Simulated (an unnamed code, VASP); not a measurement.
## Two plane-wave programs on ScAl2

POSCAR

```
ScAl2
1.0
    0.0000000000      3.7925851205      3.7925851205
    3.7925851205      0.0000000000      3.7925851205
    3.7925851205      3.7925851205      0.0000000000
Sc Al
2 4
Direct
    0.0000000000      0.0000000000      0.0000000000
    0.2500000000      0.2500000000      0.2500000000
    0.6250000000      0.6250000000      0.6250000000
    0.1250000000      0.6250000000      0.6250000000
    0.6250000000      0.6250000000      0.1250000000
    0.6250000000      0.1250000000      0.6250000000
```

The input INCAR.step1:

```
SYSTEM = ScAl2
PREC = Accurate ; ENCUT = 520
ISMEAR = 0 ; SIGMA = 0.1
LREAL = .False. ; LASPH = .True.
NELM = 100 ; NBANDS = 26
GGA = PE ; ALGO = Normal
EDIFF = 1E-4 ; LWAVE = .True.
LCHARG = .False.
```

The input INCAR.step2:

```
SYSTEM = ScAl2
PREC = Accurate ; ENCUT = 520
EDIFF = 1E-6 ; ISMEAR = 0
SIGMA = 0.1 ; LREAL = .False.
LASPH = .True. ; NELM = 100
ALGO = Normal ; ISIF = 2
LWAVE = .False. ; LCHARG = .True.
METAGGA = R2SCAN ; LMIXTAU = .True.
LELF = .True. ; LVHAR = .True.
NBANDS = 26 ; ISTART = 1
```

KPOINTS

```
Automatic mesh
0
Gamma
  8 8 8
  0 0 0
```

Input for the unnamed code:

```yaml
crystal:
  lattice:
    - [0.0, 3.7925851205, 3.7925851205]
    - [3.7925851205, 0.0, 3.7925851205]
    - [3.7925851205, 3.7925851205, 0.0]
  atoms:
    - { symbol: Sc, position: [0.0, 0.0, 0.0] }
    - { symbol: Sc, position: [0.25, 0.25, 0.25] }
    - { symbol: Al, position: [0.625, 0.625, 0.625] }
    - { symbol: Al, position: [0.125, 0.625, 0.625] }
    - { symbol: Al, position: [0.625, 0.625, 0.125] }
    - { symbol: Al, position: [0.625, 0.125, 0.625] }
basis:
  ecutwfc: 500
kpoints:
  mp_grid: { grid: [8, 8, 8] }
  band_path:
    path:
      - [[0.0, 0.0, 0.0], [0.5, 0.0, 0.5], [0.625, 0.25, 0.625]]
      - [[0.375, 0.375, 0.75], [0.0, 0.0, 0.0], [0.5, 0.5, 0.5], [0.5, 0.25, 0.75], [0.5, 0.0, 0.5]]
    npoints: 14
hamiltonian:
  xc: r2scan
scf:
  occupations: { method: gaussian, width: 0.1 }
  n_extra_bands: 15
output:
  forces: true
  stress: true
  eigenvalues: true
  populations: true
  dos: { projected: true, de: 0.02, nscf_kmesh: { grid: [10, 10, 10] } }
  bader: true
```

Alike in both runs: task single point; functional r2SCAN; k mesh 8 × 8 × 8; occupations gaussian, width 0.1 eV; no spin polarisation.

|  | VASP | unnamed code |
| --- | --- | --- |
| version | VASP 6.6.1 | unnamed code |
| potentials or method | VASP PAW PBE potentials, release 64 (Sc_sv, Al), cutoff 520 eV | scalar-relativistic, plane waves, PAW |
| valence electrons in the cell | 34 | 34 |

```tsv
	VASP	unnamed code	unnamed code less VASP
gap on the k mesh at the Fermi level (eV)	none	none	-
pressure (GPa)	-1.1	-1.1	0.00
```

VASP's potentials were made for PBE, not for r2SCAN. A gap of «none» marks a metal or a gap that the smearing closes. With one functional, cell and mesh, what is left measures potentials, basis and numerics.

Time and hardware:

|  | unnamed code | VASP |
| --- | --- | --- |
| wall time | 38 s | not given |
| run on | 1 thread | 1 core |
| processor | Intel Xeon 6975P-C (Granite Rapids) | AMD EPYC 7R13 (Zen 3) |
| launch command | `dft run input.yaml --threads 1 --pin off --max-ram 2560MiB --backend cpu --events-out ev --progress --plain --runs-dir out` | `mpirun -np 1 vasp_std > vasp.out` |

Each time is that of a single run on a host shared with other jobs, which can slow it. A run may also have computed things that aren't shown. The unnamed code was a development build. These times show the scale of the cost.
